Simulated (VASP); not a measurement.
# Mg6ZrN (Pm-3) in VASP: relaxation of cell and atoms with PBE

Aim: the relaxation of cell and atoms of Mg6ZrN with PBE.

All numbers are computed with VASP 6.6.1; they aren't measurements. Logs are shortened: lines on timing, memory, paths and dates and some standing lists are left out, and cuts for length are marked.

### Step 1. The cell of the first run

Symmetry: Pm-3, No. 200, cubic system. Conventional cell: a = 4.964 Å, b = 4.964 Å, c = 4.964 Å, α = 90.00°, β = 90.00°, γ = 90.00°. Within 3.3 Å of Mg (site symmetry mm2) lie 10 Mg at 2.48 to 3.04 Å and 2 N at 2.77 Å and 2 Zr at 2.78 Å. Within 3.7 Å of Zr (site symmetry m-3) lie 12 Mg at 2.78 Å. Within 3.7 Å of N (site symmetry m-3) lie 12 Mg at 2.77 Å.

The cell was generated, and may not be a known phase.

### Step 2. Relaxation of cell and atoms, PBE

File INCAR:

```
PREC = Accurate
ENCUT = 600
EDIFF = 1E-7
ISMEAR = 0
SIGMA = 0.2
LREAL = False
LASPH = True
NELM = 120
ALGO = Normal
ISIF = 3
LWAVE = False
LCHARG = False
GGA = PE
IBRION = 2
NSW = 36
EDIFFG = -0.08
GGA_COMPAT = False
NELMIN = 4
```

File KPOINTS:

```
Automatic mesh
0
Gamma
  3 3 3
```

File POSCAR:

```
Mg6ZrN
1.0
    4.9636521300      0.0000000000      0.0000000000
    0.0000000000      4.9636521300      0.0000000000
    0.0000000000      0.0000000000      4.9636521300
Mg Zr N
6 1 1
Direct
    0.0000000000      0.5000000000      0.7494450200
    0.5000000000      0.2505549800      0.0000000000
    0.7494450200      0.0000000000      0.5000000000
    0.0000000000      0.5000000000      0.2505549800
    0.5000000000      0.7494450200      0.0000000000
    0.2505549800      0.0000000000      0.5000000000
    0.0000000000      0.0000000000      0.0000000000
    0.5000000000      0.5000000000      0.5000000000
```

Potentials or basis: VASP PAW PBE potentials, release 64 (Mg, Zr_sv, N).

On the command line:

```console
$ cat potpaw_PBE.64/Mg/POTCAR potpaw_PBE.64/Zr_sv/POTCAR potpaw_PBE.64/N/POTCAR > POTCAR
$ mpirun -np 1 vasp_std > vasp.out
```

OUTCAR:

```text
PREC = Accurate
   ENCUT = 600
   EDIFF = 1E-7
   ISMEAR = 0
   LREAL = False
   LASPH = True
   NELM = 120
   ISIF = 3
   GGA = PE
   IBRION = 2
   NSW = 36
   EDIFFG = -0.08
   NELMIN = 4

 ion  position               nearest neighbor table
   1  0.000  0.500  0.749-   4 2.48   4 2.49   7 2.78   7 2.78   5 3.04   6 3.04   3 3.04   3 3.04
                             6 3.04   2 3.04   2 3.04   5 3.04
   2  0.500  0.251  0.000-   5 2.48   5 2.49   7 2.78   7 2.78   6 3.04   3 3.04   3 3.04   6 3.04
                             4 3.04   1 3.04   4 3.04   1 3.04
   3  0.749  0.000  0.500-   6 2.48   6 2.49   7 2.78   7 2.78   5 3.04   1 3.04   2 3.04   2 3.04
                             5 3.04   4 3.04   1 3.04   4 3.04
   4  0.000  0.500  0.251-   1 2.48   1 2.49   7 2.78   7 2.78   6 3.04   2 3.04   3 3.04   3 3.04
                             6 3.04   5 3.04   2 3.04   5 3.04
   5  0.500  0.749  0.000-   2 2.48   2 2.49   7 2.78   7 2.78   4 3.04   6 3.04   1 3.04   3 3.04
                             6 3.04   1 3.04   4 3.04   3 3.04
   6  0.251  0.000  0.500-   3 2.48   3 2.49   7 2.78   7 2.78   5 3.04   2 3.04   2 3.04   5 3.04
                             1 3.04   1 3.04   4 3.04   4 3.04
   7  0.000  0.000  0.000-   1 2.78   2 2.78   3 2.78   4 2.78   5 2.78   6 2.78   3 2.78   6 2.78
                             1 2.78   4 2.78   2 2.78   5 2.78
   8  0.500  0.500  0.500-

  LATTYP: Found a simple cubic cell.
 ALAT       =     4.9636521300

  Lattice vectors:

 A1 = (   4.9636521300,   0.0000000000,   0.0000000000)
 A2 = (   0.0000000000,   4.9636521300,   0.0000000000)
 A3 = (   0.0000000000,   0.0000000000,   4.9636521300)

Analysis of symmetry for initial positions (statically):
=====================================================================
 Subroutine PRICEL returns:
 Original cell was already a primitive cell.

 Routine SETGRP: Setting up the symmetry group for a
 simple cubic supercell.

 Subroutine GETGRP returns: Found 24 space group operations
 (whereof 24 operations were pure point group operations)
 out of a pool of 48 trial point group operations.

The static configuration has the point symmetry T_h .

Analysis of symmetry for dynamics (positions and initial velocities):
=====================================================================
 Subroutine PRICEL returns:
 Original cell was already a primitive cell.

 Routine SETGRP: Setting up the symmetry group for a
 simple cubic supercell.

 Subroutine GETGRP returns: Found 24 space group operations
 (whereof 24 operations were pure point group operations)
 out of a pool of 48 trial point group operations.

The dynamic configuration has the point symmetry T_h .

 Subroutine INISYM returns: Found 24 space group operations
 (whereof 24 operations are pure point group operations),
 and found     1 'primitive' translations

----------------------------------------------------------------------------------------

                                     Primitive cell

  volume of cell :     122.2937

  direct lattice vectors                    reciprocal lattice vectors
     4.963652130  0.000000000  0.000000000     0.201464562  0.000000000  0.000000000
     0.000000000  4.963652130  0.000000000     0.000000000  0.201464562  0.000000000
     0.000000000  0.000000000  4.963652130     0.000000000  0.000000000  0.201464562

  length of vectors
     4.963652130  4.963652130  4.963652130     0.201464562  0.201464562  0.201464562

  position of ions in fractional coordinates (direct lattice)
     0.000000000  0.500000000  0.749445020
     0.500000000  0.250554980  0.000000000
     0.749445020  0.000000000  0.500000000
     0.000000000  0.500000000  0.250554980
     0.500000000  0.749445020  0.000000000
     0.250554980  0.000000000  0.500000000
     0.000000000  0.000000000  0.000000000
     0.500000000  0.500000000  0.500000000

  ion indices of the primitive-cell ions
   primitive index   ion index
                 1           1
                 2           2
                 3           3
                 4           4
                 5           5
                 6           6
                 7           7
                 8           8

----------------------------------------------------------------------------------------

 KPOINTS: Automatic mesh

Automatic generation of k-mesh.
 Grid dimensions read from file:
 generate k-points for:    3    3    3

 Generating k-lattice:

  Cartesian coordinates                     Fractional coordinates (reciprocal lattice)
     0.067154854  0.000000000  0.000000000     0.333333333  0.000000000  0.000000000
     0.000000000  0.067154854  0.000000000     0.000000000  0.333333333  0.000000000
     0.000000000  0.000000000  0.067154854     0.000000000  0.000000000  0.333333333

  Length of vectors
     0.067154854  0.067154854  0.067154854

  Shift w.r.t. Gamma in fractional coordinates (k-lattice)
     0.000000000  0.000000000  0.000000000

 Subroutine IBZKPT returns following result:
 ===========================================

 Found      4 irreducible k-points:

 Following reciprocal coordinates:
            Coordinates               Weight
  0.000000  0.000000  0.000000      1.000000
  0.333333  0.000000  0.000000      6.000000
  0.333333  0.333333  0.000000     12.000000
  0.333333  0.333333  0.333333      8.000000
   k-points           NKPTS =      4   k-points in BZ     NKDIM =      4   number of bands    NBANDS=     19
   number of dos      NEDOS =    301   number of ions     NIONS =      8
   total plane-waves  NPLWV =  64000
   dimension x,y,z NGX =    40 NGY =   40 NGZ =   40
   dimension x,y,z NGXF=    80 NGYF=   80 NGZF=   80
   ions per type =               6   1   1
   NGX,Y,Z   is equivalent  to a cutoff of  13.40, 13.40, 13.40 a.u.
   NGXF,Y,Z  is equivalent  to a cutoff of  26.79, 26.79, 26.79 a.u.
 SYSTEM =  unknown system
   PREC   = accura    normal or accurate (medium, high low for compatibility)
   ISTART =      0    job   : 0-new  1-cont  2-samecut
   ICHARG =      2    charge: 1-file 2-atom 10-const
   ISPIN  =      1    spin polarized calculation?
   LNONCOLLINEAR =      F non collinear calculations
   LSORBIT =      F    spin-orbit coupling
   LASPH  =      T    aspherical Exc in radial PAW
   ENCUT  =  600.0 eV  44.10 Ry    6.64 a.u.   9.91  9.91  9.91*2*pi/ulx,y,z
   NELM   =    120;   NELMIN=  4; NELMDL= -5     # of ELM steps
   EDIFF  = 0.1E-06   stopping-criterion for ELM
   LREAL  =      F    real-space projection
   EDIFFG = -.8E-01   stopping-criterion for IOM
   NSW    =     36    number of steps for IOM
   IBRION =      2    ionic relax: 0-MD 1-quasi-New 2-CG
   NFREE  =      1    steps in history (QN), initial steepest desc. (CG)
   ISIF   =      3    stress and relaxation
   ISYM   =      2    0-nonsym 1-usesym 2-fastsym
   POTIM  = 0.5000    time-step for ionic-motion
   TEBEG  =    0.0;   TEEND  =   0.0 temperature during run
   PSTRESS=    0.0 pullay stress
   NELECT =      29.0000    total number of electrons
   NUPDOWN=      -1.0000    fix difference up-down
   EMIN   =  10.00;   EMAX   =-10.00  energy-range for DOS
   EFERMI =   0.00;   METHOD = LEGACY
   ISMEAR =     0;   SIGMA  =   0.20  broadening in eV -4-tet -1-fermi 0-gaus
   EFERMI_NEDOS =   21; number of points for ismear=-14 and -15
   IALGO  =     38    algorithm
   IMIX   =      4    mixing-type and parameters
     AMIX     =   0.40;   BMIX     =  1.00
     AMIX_MAG =   1.60;   BMIX_MAG =  1.00
  volume/ion in A,a.u.               =      15.29       103.16
  Fermi-wavevector in a.u.,A,eV,Ry     =   1.013303  1.914866 13.970241  1.026784
  Thomas-Fermi vector in A             =   2.146464
   LORBIT       =      0    0 simple, 1 ext, 2 COOP (PROOUT), +10 PAW based schemes
   GGA     = PE    functional components
   LHFCALC =     F    Hartree Fock is set to
   AEXX    =    0.0000 exact exchange contribution
   IVDW    =     0    specifies the selected vdW correction
   LEPSILON=     F    determine dielectric tensor
   LRPA    =     F    only Hartree local field effects (RPA)
 conjugate gradient relaxation of ions
 non-spin polarized calculation
 Gauss-broadening in eV      SIGMA  =   0.20
  energy-cutoff  :      600.00
  volume of cell :      122.29
 maximum number of plane-waves:      4108
 NGX is ok and might be reduce to    40
   NGX = 19   NGY = 19   NGZ = 19

--------------------------------------- Ionic step        1  -------------------------------------------

 number of electron      29.0000001 magnetization

 Free energy of the ion-electron system (eV)
  ---------------------------------------------------
  ext. energy  EPLUGINS =         0.00000000
  ---------------------------------------------------
  free energy    TOTEN  =       -18.88001186 eV

  energy without entropy =      -18.73782552  energy(sigma->0) =      -18.80891869

 E-fermi :   5.3339     XC(G=0): -10.1764

 val. band max:        5.3261662608   @ k =   0.0000   0.0000   0.0000
 cond. band min:       5.4497548326   @ k =   0.3333   0.0000   0.0000
 fundamental gap:      0.1235885719
 Fermi energy:         5.3339346517

 k-point     1 :       0.0000    0.0000    0.0000
  band No.  band energies     occupation
      1     -42.3892      2.00000
      2     -20.6364      2.00000
      3     -20.6364      2.00000
      4     -20.6364      2.00000
      5      -7.2844      2.00000
      6      -1.1778      2.00000
[... 11 lines left out ...]
     18       7.1028      0.00000
     19       7.1028      0.00000
[... 271 lines left out ...]
  energy  without entropy=      -21.0883726080  energy(sigma->0) =      -21.18092158

--------------------------------------- Ionic step        6  -------------------------------------------

 number of electron      29.0000001 magnetization

 Free energy of the ion-electron system (eV)
  ---------------------------------------------------
  ext. energy  EPLUGINS =         0.00000000
  ---------------------------------------------------
  free energy    TOTEN  =       -21.27808846 eV

  energy without entropy =      -21.09175340  energy(sigma->0) =      -21.18492093

 E-fermi :   3.3102     XC(G=0):  -9.0989

 val. band max:        3.2583665521   @ k =   0.3333   0.3333   0.3333
 cond. band min:       3.4123535924   @ k =   0.0000   0.0000   0.0000
 fundamental gap:      0.1539870402
 Fermi energy:         3.3101802984

 k-point     1 :       0.0000    0.0000    0.0000
  band No.  band energies     occupation
      1     -45.3600      2.00000
      2     -23.4316      2.00000
      3     -23.4316      2.00000
      4     -23.4316      2.00000
      5      -8.6222      2.00000
      6      -2.5892      2.00000
[... 11 lines left out ...]
     18       4.5060      0.00000
     19       4.5060      0.00000
[... 99 lines left out ...]
  FREE ENERGIE OF THE ION-ELECTRON SYSTEM (eV)
  ---------------------------------------------------
  free  energy   TOTEN  =       -21.2780884637 eV

  energy  without entropy=      -21.0917534021  energy(sigma->0) =      -21.18492093

 reached required accuracy - stopping structural energy minimisation
```

It took 91 s on 1 thread of Intel Xeon 8481C, shared host; peak memory 0.25 GiB.

Results:

```
Free energy                           : -21.2781 eV
Relaxed volume                        : 20.49 Å³/atom
Relaxed cell                          : a = 5.473 Å, b = 5.473 Å, c = 5.473 Å, α = 90.00°, β = 90.00°, γ = 90.00°
Space group after relaxing (to 0.1 Å) : Pm-3 (No. 200)
Energy gained by relaxing             : 299.8 meV/atom
Ionic steps                           : 6
Pressure after relaxing               : -0.2 GPa
Largest force after relaxing          : 0.020 eV/Å
Band gap on the k mesh                : zero (an odd number of electrons rules out a gap without spin polarisation)
```

Forces in eV/Å, atoms in the order of the input:
```
Mg   0.000  0.000  0.020
Mg   0.000 -0.020  0.000
Mg   0.020  0.000  0.000
Mg   0.000  0.000 -0.020
Mg   0.000  0.020  0.000
Mg  -0.020  0.000  0.000
Zr   0.000  0.000  0.000
N    0.000  0.000  0.000
```

The path:
| step | energy change (eV) | largest force (eV/Å) | pressure (GPa) | volume (Å³) |
| --- | --- | --- | --- | --- |
| 1 | 0.0000 | 1.0696 | 23.09 | 122.29 |
| 2 | -2.3486 | 0.4397 | -0.82 | 165.57 |
| 3 | -2.3659 | 0.3570 | 0.50 | 160.86 |
| 4 | -2.3659 | 0.3729 | 0.25 | 161.70 |
| 5 | -2.3935 | 0.1510 | -0.05 | 163.09 |
| 6 | -2.3981 | 0.0201 | -0.22 | 163.94 |

Final structure:
```
CELL_PARAMETERS angstrom
5.47303 0.00000 0.00000
0.00000 5.47303 0.00000
0.00000 0.00000 5.47303
ATOMIC_POSITIONS crystal
Mg 0.00000 0.50000 0.74487
Mg 0.50000 0.25513 0.00000
Mg 0.74487 0.00000 0.50000
Mg 0.00000 0.50000 0.25513
Mg 0.50000 0.74487 0.00000
Mg 0.25513 0.00000 0.50000
Zr 0.00000 0.00000 0.00000
N 0.50000 0.50000 0.50000
```

Caveat: the k points lie up to 0.38 Å⁻¹ apart in the final cell, too coarse for converged energies and pressures of a metal; the volume moved by over 15 % at a fixed basis, so the end points are rough.

The gap in the log of VASP goes by the Fermi energy; the results here count the filled bands.